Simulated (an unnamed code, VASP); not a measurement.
# TePtS: VASP beside the unnamed code

```xyz
3
Lattice="3.7734 0.0000 0.0000 -1.8867 3.2679 0.0000 0.0000 0.0000 30.1058" Properties=species:S:1:pos:R:3 pbc="T T T"
Pt    0.0000    0.0000    9.0774
S     0.0000    2.1786   10.2812
Te    1.8867    1.0893    7.6414
```

Alike in both runs: task single point; functional HSE06; k mesh 6 × 6 × 1; no spin polarisation.

```csv
,VASP,unnamed code
version,VASP 6.6.1,unnamed code
potentials or method,"VASP PAW PBE potentials, release 64 (Pt, S, Te)","plane waves, PAW"
plane-wave cutoff (eV),520,420
occupations,"gaussian, width 0.01 eV",fixed
valence electrons in the cell,22,40
```

```tsv
	VASP	unnamed code	unnamed code less VASP
gap on the k mesh at the Fermi level (eV)	1.48	1.49	+0.004
rms of the force components (eV/Å)	0.158	0.138	-0.0206
```

Atom by atom the forces differ by 0.021 eV/Å (rms over components). VASP's potentials hold 22 valence electrons a cell and the unnamed code's 40, so a difference there can come from the potentials and not from the codes. The unnamed code's warnings: stress exchange threshold loose, stress scf threshold loose.

Spin-orbit coupling is off throughout.

Time and hardware:

|  | VASP | unnamed code |
| --- | --- | --- |
| wall time | not given | 145 s |
| run on | 1 core | 4 threads |
| processor | Intel Xeon 8259CL | Arm Neoverse V2 |
| launch command | `mpirun -np 1 vasp_std > vasp.out` | `dft run input.yaml --threads 4 --pin off --max-ram 5529MiB --backend cpu --events-out ev --progress --plain --runs-dir out` |

Each run was timed once on a host shared with other jobs, which can slow it. A run may also have computed things that aren't shown. The unnamed code was a development build.
